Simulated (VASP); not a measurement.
# ZrMo59S119 (a cell with a defect) in VASP: notebook

ZrMo59S119 (a cell with a defect) is run at these levels: PBE; tasks: single point.

Everything below comes from runs of VASP 6.6.1. Logs are shortened: lines on timing, memory, paths and dates and some standing lists are left out, and cuts for length are marked.

## Step 1: The cell of the first run

The cell holds a defect, 179 atoms: a = 15.612 Å, b = 16.224 Å, c = 12.083 Å, α = 90.00°, β = 90.00°, γ = 90.00°.

## Step 2: Single point, PBE

The input, INCAR:

```
SYSTEM = ZrMo59S119
ALGO     = Normal         ! electronic algorithm
EDIFF    = 1E-6           ! SCF threshold, eV
ENCUT    = 400            ! plane-wave cutoff, eV
GGA      = PE             ! functional
GGA_COMPAT= .FALSE.      
ISIF     = 2              ! what is computed and relaxed
ISMEAR   = -1             ! smearing method
LASPH    = .TRUE.         ! aspherical terms in the spheres
LCHARG   = .FALSE.        ! write CHGCAR
LREAL    = Auto         
LUSENCCL = .FALSE.      
LWAVE    = .FALSE.        ! write WAVECAR
NBANDS   = 871            ! bands
NELECT   = 1550.0       
NELM     = 120            ! most SCF steps
PREC     = Accurate       ! precision mode
SIGMA    = 0.01           ! smearing width, eV
```

The input, KPOINTS:

```
k-points
0
G
  1 1 1
  0 0 0
```

The input, POSCAR:

```
ZrMo59S119
1.0
   15.6116446600      0.0000001400      0.0000000000
   -0.0000001500     16.2240970400      0.0000000000
    0.0000000000      0.0000000000     12.0827026900
Mo S Zr
59 119 1
Direct
   -0.0007716654      0.2215391705      0.2505464280
    0.1002823240      0.0539877186      0.2505462625
   -0.0001265071      0.1109882415      0.7505560000
    0.0996107121      0.2775941228      0.7505561655
   -0.0006144078      0.5553306898      0.2505496558
    0.0971194318      0.3871982503      0.2505497386
[... 171 lines left out ...]
    0.9031147229      0.9450898769      0.1200539347
    0.6062137135      0.5515074209      0.2505569389
```

Potentials or basis: VASP PAW PBE potentials, release 64 (Mo_sv, S, Zr_sv).

Command:

```sh
$ cat potpaw_PBE.64/Mo_sv/POTCAR potpaw_PBE.64/S/POTCAR potpaw_PBE.64/Zr_sv/POTCAR > POTCAR
$ mpirun -np 1 vasp_gam > vasp.out
```

OUTCAR:

```text
SYSTEM = ZrMo59S119
   EDIFF = 1E-6
   ENCUT = 400
   GGA = PE
   ISIF = 2
   ISMEAR = -1
   LASPH = .TRUE.
   LREAL = Auto
   NELECT = 1550.0
   NELM = 120
   PREC = Accurate

 ion  position               nearest neighbor table
   1  0.999  0.222  0.251-  63 2.38  67 2.38  62 2.39  66 2.39 158 2.39 162 2.39  49 3.09   6 3.09
                            48 3.10  13 3.10  53 3.14   2 3.14
   2  0.100  0.054  0.251-  86 2.38  90 2.38  79 2.39  83 2.39  62 2.40  66 2.40  13 3.08   9 3.09
                            49 3.10  14 3.10  21 3.13   1 3.14
   3  1.000  0.111  0.751- 156 2.39 160 2.39  60 2.39  64 2.39  61 2.39  65 2.39  59 3.12   4 3.12
                            50 3.12  15 3.12  12 3.13  51 3.13
   4  0.100  0.278  0.751-  60 2.39  64 2.39  88 2.39  84 2.39  69 2.39  73 2.39   3 3.12  51 3.12
                            19 3.12   7 3.12  16 3.12  15 3.12
   5  0.999  0.555  0.251- 166 2.38 170 2.38  71 2.39  75 2.39  70 2.40  74 2.40  17 3.06  52 3.08
                            57 3.11  53 3.12   6 3.13  10 3.13
   6  0.097  0.387  0.251-  94 2.37  98 2.37  63 2.39  67 2.39  70 2.39  74 2.39  18 3.09   1 3.09
                            53 3.10  17 3.11   5 3.13  13 3.15
   7  1.000  0.444  0.751-  69 2.39  73 2.39  68 2.39  72 2.39 164 2.39 168 2.39  51 3.12  19 3.12
                            54 3.12  55 3.12   4 3.12   8 3.12
   8  0.100  0.611  0.751-  96 2.39  92 2.39  77 2.39  81 2.39  68 2.39  72 2.39  11 3.12  19 3.12
                            23 3.12  55 3.12   7 3.12  20 3.12
   9  0.002  0.888  0.251-  79 2.38  83 2.38  78 2.39  82 2.39 174 2.39 178 2.39   2 3.09  57 3.10
[... 11 lines left out ...]
  15  0.200  0.111  0.751-  88 2.39  84 2.39  61 2.39  65 2.39  85 2.39  89 2.39  12 3.12  16 3.12
                             3 3.12  27 3.12  24 3.12   4 3.12
  16  0.300  0.278  0.751-  97 2.39  93 2.39 108 2.39 112 2.39  84 2.39  88 2.39  15 3.12  27 3.12
                            19 3.12   4 3.12  28 3.12  31 3.12
  17  0.195  0.554  0.251-  71 2.38  75 2.38  94 2.41  98 2.41  95 2.41  99 2.41  29 2.85   5 3.06
                            10 3.07   6 3.11  22 3.18  18 3.22
  18  0.295  0.380  0.251-  87 2.37  91 2.37  94 2.40  98 2.40 121 2.42 118 2.42  29 2.84  13 3.03
                            25 3.07   6 3.09  30 3.14  17 3.22
  19  0.200  0.444  0.751-  97 2.39  93 2.39  96 2.39  92 2.39  69 2.39  73 2.39   4 3.12   7 3.12
                            16 3.12   8 3.12  31 3.12  20 3.13
  20  0.300  0.611  0.751- 105 2.39 101 2.39  96 2.39  92 2.39 116 2.39 119 2.39  31 3.12  32 3.12
                            23 3.12   8 3.12  35 3.13  19 3.13
  21  0.202  0.888  0.251- 103 2.39 107 2.39  79 2.39  83 2.39 102 2.40 106 2.40  33 3.08  14 3.11
                             9 3.12   2 3.13  10 3.13  22 3.17
  22  0.305  0.719  0.251- 102 2.39 106 2.39  99 2.43  95 2.43 129 2.43 125 2.43 122 3.09  10 3.16
                            21 3.17  17 3.18  33 3.18  29 3.18  34 3.19
  23  0.200  0.777  0.751- 104 2.39 100 2.39  81 2.39  77 2.39 101 2.39 105 2.39  20 3.12  24 3.12
                            35 3.12   8 3.12  11 3.12  12 3.12
  24  0.300  0.944  0.751- 127 2.39 123 2.39 100 2.39 104 2.39  89 2.39  85 2.39  12 3.12  23 3.12
                            35 3.12  36 3.12  27 3.12  15 3.12
  25  0.398  0.220  0.251- 110 2.38 114 2.38 111 2.39 115 2.39  91 2.40  87 2.40  18 3.07  14 3.08
                            26 3.09  30 3.09  13 3.13  37 3.16
  26  0.501  0.057  0.251- 126 2.37 130 2.37 110 2.39 114 2.39 133 2.39 137 2.39  44 3.09  37 3.09
                            25 3.09  33 3.10  14 3.15  38 3.15
  27  0.400  0.111  0.751- 108 2.39 112 2.39 109 2.39 113 2.39  85 2.39  89 2.39  28 3.12  16 3.12
                            36 3.12  39 3.12  15 3.12  24 3.12
  28  0.500  0.278  0.751- 120 2.39 117 2.39 131 2.39 135 2.39 108 2.39 112 2.39  39 3.12  31 3.12
                            27 3.12  40 3.12  42 3.12  16 3.12
  29  0.377  0.536  0.251- 122 2.10 118 2.34 121 2.34  95 2.37  99 2.37  18 2.84  17 2.85  30 3.08
                            22 3.18 179 3.58
  30  0.496  0.385  0.251- 111 2.38 115 2.38 121 2.39 118 2.39 141 2.43 145 2.43  29 3.08  25 3.09
                            37 3.12  18 3.14  41 3.16 179 3.20
  31  0.400  0.444  0.751- 120 2.39 117 2.39  93 2.39  97 2.39 116 2.39 119 2.39  20 3.12  28 3.12
                            42 3.12  16 3.12  19 3.12  32 3.13
  32  0.500  0.611  0.751- 139 2.39 143 2.39 128 2.39 124 2.39 116 2.39 119 2.39  35 3.12  42 3.12
                            20 3.12  43 3.12  31 3.13  46 3.13
  33  0.399  0.893  0.251- 103 2.38 107 2.38 130 2.41 126 2.41 125 2.41 129 2.41  34 2.85  14 3.06
                            21 3.08  26 3.10  22 3.18  44 3.24
  34  0.506  0.750  0.251- 122 2.10 149 2.35 153 2.35 125 2.36 129 2.36  44 2.84  33 2.85  45 3.09
                            22 3.19 179 3.59
  35  0.400  0.778  0.751- 101 2.39 105 2.39 127 2.39 123 2.39 124 2.39 128 2.39  32 3.12  46 3.12
                            23 3.12  24 3.12  36 3.13  20 3.13
  36  0.500  0.945  0.751- 151 2.39 147 2.39 123 2.39 127 2.39 109 2.39 113 2.39  39 3.12  27 3.12
                            47 3.12  46 3.12  24 3.12  35 3.13
  37  0.600  0.221  0.251- 133 2.38 137 2.38 111 2.39 115 2.39 134 2.39 138 2.39  41 3.08  26 3.09
                            38 3.09  30 3.12  48 3.13  25 3.16
  38  0.703  0.058  0.251- 150 2.38 154 2.38 157 2.38 161 2.38 133 2.40 137 2.40  44 3.02  48 3.08
                            37 3.09  49 3.11  56 3.12  26 3.15
  39  0.600  0.111  0.751- 136 2.39 132 2.39 109 2.39 113 2.39 131 2.39 135 2.39  40 3.12  28 3.12
                            36 3.12  50 3.12  27 3.12  47 3.12
  40  0.700  0.278  0.751- 131 2.39 135 2.39 140 2.39 144 2.39 155 2.39 159 2.39  39 3.12  42 3.12
                            54 3.12  28 3.12  51 3.12  50 3.12
[... 216 lines left out ...]

  position of ions in fractional coordinates (direct lattice)
     0.999228335  0.221539171  0.250546428
     0.100282324  0.053987719  0.250546263
     0.999873493  0.110988242  0.750556000
     0.099610712  0.277594123  0.750556166
     0.999385592  0.555330690  0.250549656
     0.097119432  0.387198250  0.250549739
[... 103 lines left out ...]
     0.399482191  0.109931970  0.381120774
     0.498795496  0.274515427  0.379998508
   k-points           NKPTS =      1   k-points in BZ     NKDIM =      1   number of bands    NBANDS=    871
   number of dos      NEDOS =    301   number of ions     NIONS =    179
   total plane-waves  NPLWV = 933120
   dimension x,y,z NGX =   108 NGY =  108 NGZ =   80
   dimension x,y,z NGXF=   216 NGYF=  216 NGZF=  160
   ions per type =              59 119   1
   NGX,Y,Z   is equivalent  to a cutoff of  11.50, 11.07, 11.01 a.u.
   NGXF,Y,Z  is equivalent  to a cutoff of  23.00, 22.13, 22.01 a.u.
 SYSTEM =  ZrMo59S119
   PREC   = accura    normal or accurate (medium, high low for compatibility)
   ISTART =      0    job   : 0-new  1-cont  2-samecut
   ICHARG =      2    charge: 1-file 2-atom 10-const
   ISPIN  =      1    spin polarized calculation?
   LNONCOLLINEAR =      F non collinear calculations
   LSORBIT =      F    spin-orbit coupling
   LASPH  =      T    aspherical Exc in radial PAW
   ENCUT  =  400.0 eV  29.40 Ry    5.42 a.u.  25.46 26.46 19.70*2*pi/ulx,y,z
   NELM   =    120;   NELMIN=  2; NELMDL= -5     # of ELM steps
   EDIFF  = 0.1E-05   stopping-criterion for ELM
   LREAL  =      T    real-space projection
   EDIFFG = 0.1E-04   stopping-criterion for IOM
   NSW    =      0    number of steps for IOM
[... 5 lines left out ...]
   TEBEG  =    0.0;   TEEND  =   0.0 temperature during run
   PSTRESS=    0.0 pullay stress
   NELECT =    1550.0000    total number of electrons
   NUPDOWN=      -1.0000    fix difference up-down
   EMIN   =  10.00;   EMAX   =-10.00  energy-range for DOS
   EFERMI =   0.00;   METHOD = LEGACY
   ISMEAR =    -1;   SIGMA  =   0.01  broadening in eV -4-tet -1-fermi 0-gaus
   EFERMI_NEDOS =   21; number of points for ismear=-14 and -15
   IALGO  =     38    algorithm
   IMIX   =      4    mixing-type and parameters
     AMIX     =   0.40;   BMIX     =  1.00
     AMIX_MAG =   1.60;   BMIX_MAG =  1.00
  volume/ion in A,a.u.               =      17.10       115.38
  Fermi-wavevector in a.u.,A,eV,Ry     =   1.304951  2.466000 23.169332  1.702898
  Thomas-Fermi vector in A             =   2.435853
   LORBIT       =      0    0 simple, 1 ext, 2 COOP (PROOUT), +10 PAW based schemes
   GGA     = PE    functional components
   LHFCALC =     F    Hartree Fock is set to
   AEXX    =    0.0000 exact exchange contribution
   IVDW    =     0    specifies the selected vdW correction
   LEPSILON=     F    determine dielectric tensor
   LRPA    =     F    only Hartree local field effects (RPA)
 non-spin polarized calculation
  energy-cutoff  :      400.00
  volume of cell :     3060.37
 maximum number of plane-waves:     27791
 NGX is ok and might be reduce to   108
   NGX = 51   NGY = 53   NGZ = 39

 number of electron    1550.0000344 magnetization

 Free energy of the ion-electron system (eV)
  ---------------------------------------------------
  ext. energy  EPLUGINS =         0.00000000
  ---------------------------------------------------
  free energy    TOTEN  =     -1307.63357993 eV

  energy without entropy =    -1307.63140282  energy(sigma->0) =    -1307.63249138

 E-fermi :   7.9862     XC(G=0): -11.0572

 val. band max:        7.9399345890   @ k =   0.0000   0.0000   0.0000
 cond. band min:       8.0325382339   @ k =   0.0000   0.0000   0.0000
 fundamental gap:      0.0926036449
 Fermi energy:         7.9862364112

 k-point     1 :       0.0000    0.0000    0.0000
  band No.  band energies     occupation
      1     -53.7489      2.00000
      2     -53.4442      2.00000
      3     -53.4310      2.00000
      4     -53.4221      2.00000
      5     -53.4107      2.00000
      6     -53.4092      2.00000
[... 779 lines left out ...]
    786       9.1432      0.00000
    787       9.1781      0.00000
 [bands above 787 left out]

------------------------ aborting loop because EDIFF is reached ----------------------------------------

  FORCE on cell =-STRESS in cart. coord.  units (eV):
  Direction    XX          YY          ZZ          XY          YZ          ZX
  --------------------------------------------------------------------------------------
  -------------------------------------------------------------------------------------
  Total      124.2604780    136.8984153     57.4841718     10.3866617      0.0036423     -0.0038104
  in kB       65.0534480     71.6697222     30.0943923      5.4376755      0.0019068     -0.0019948
  external PRESSURE =      55.6058542 kB  Pullay stress =       0.0000000 kB

 VOLUME and BASIS-vectors are now :
 -----------------------------------------------------------------------------
  energy-cutoff  :      400.00
  volume of cell :     3060.37
      direct lattice vectors                 reciprocal lattice vectors
    15.611644660  0.000000140  0.000000000     0.064054750  0.000000001 -0.000000000
    -0.000000150 16.224097040  0.000000000    -0.000000001  0.061636712  0.000000000
     0.000000000  0.000000000 12.082702690     0.000000000 -0.000000000  0.082762940

 POSITION                                       TOTAL-FORCE (eV/Angst)
 -----------------------------------------------------------------------------------
     15.59960      3.59427      3.02728        -0.000264      0.000498     -0.000452
      1.56557      0.87590      3.02728        -0.000857      0.000174     -0.000279
     15.60967      1.80068      9.06875        -0.000217      0.000466     -0.000245
      1.55509      4.50371      9.06875         0.000489      0.000577      0.000422
     15.60205      9.00974      3.02732        -0.000659     -0.000073     -0.000167
      1.51619      6.28194      3.02732         0.000264      0.000771      0.000145
[... 171 lines left out ...]
     14.09911     15.33323      1.45058         0.001402     -0.000872      0.013610
      9.46399      8.94771      3.02740         0.013178      0.005643      0.000649
 -----------------------------------------------------------------------------------
    total drift:                                0.001239      0.004920     -0.002599

  FREE ENERGIE OF THE ION-ELECTRON SYSTEM (eV)
  ---------------------------------------------------
  free  energy   TOTEN  =     -1307.6335799304 eV

  energy  without entropy=    -1307.6314028248  energy(sigma->0) =    -1307.63249138
```

Wall time 5.2 min (1 × NVIDIA H100 80GB with 1 thread of AMD EPYC 7R13 (Zen 3), shared host); peak memory 2.4 GiB.

Results:

```
Free energy   : -1307.6336 eV
Largest force : 0.032 eV/Å
```

Caveat: the k points lie up to 0.52 Å⁻¹ apart; the cell carries a net charge on a neutralising background, which shifts energy and pressure; the cell is charged against a uniform background, so pressure and absolute levels hang on convention.

## Step 3: Single point, PBE

The input, INCAR:

```
ALGO = Normal ; EDIFF = 1E-6
ENCUT = 400 ; GGA = PE
GGA_COMPAT = F ; ISIF = 2
ISMEAR = -1 ; LASPH = T
LCHARG = T ; LELF = T
LREAL = Auto ; LUSENCCL = F
LVHAR = T ; LWAVE = F
NBANDS = 871 ; NELM = 120
PREC = Accurate ; SIGMA = 0.01
```

The input, KPOINTS:

```
k-points
0
Gamma
  1 1 1
```

The input, POSCAR:

```
ZrMo59S119
1.0
   15.6116446600      0.0000001400      0.0000000000
   -0.0000001500     16.2240970400      0.0000000000
    0.0000000000      0.0000000000     12.0827026900
Mo S Zr
59 119 1
Direct
   -0.0008202189      0.2216658956      0.2502940838
    0.1001305783      0.0542575642      0.2502921803
   -0.0002325817      0.1111571261      0.7503346919
    0.0994213022      0.2777379213      0.7503375886
   -0.0006179308      0.5555875299      0.2502893663
    0.0970122041      0.3873728671      0.2502924286
[... 171 lines left out ...]
    0.9029434405      0.9453173780      0.1195563639
    0.6067189133      0.5513723749      0.2502677652
```

Potentials or basis: VASP PAW PBE potentials, release 64 (Mo_sv, S, Zr_sv).

Command:

```sh
$ cat potpaw_PBE.64/Mo_sv/POTCAR potpaw_PBE.64/S/POTCAR potpaw_PBE.64/Zr_sv/POTCAR > POTCAR
$ mpirun -np 1 vasp_gam > vasp.out
```

Run time: 5.5 min. Hardware: 1 × NVIDIA H100 80GB with 1 thread of AMD EPYC 7R13 (Zen 3), shared host; peak memory 2.5 GiB.

Results (log left out):

- Free energy: -1291.5565 eV
- Pressure: 6.9 GPa
- Largest force: 0.045 eV/Å

Stress tensor (GPa, compression positive):
```
7.55 0.53 0.00
0.53 8.19 0.00
0.00 0.00 4.93
```

Levels at points of the mesh, in eV from the Fermi level:
| k point | band 773 | band 774 | band 775 | band 776 | band 777 | band 778 | band 779 | band 780 |
| --- | --- | --- | --- | --- | --- | --- | --- | --- |
| (0.00, 0.00, 0.00) | -0.69 | -0.56 | -0.15 | -0.08 | 0.08 | 0.26 | 0.80 | 0.84 |

Caveat: the k points lie up to 0.52 Å⁻¹ apart.
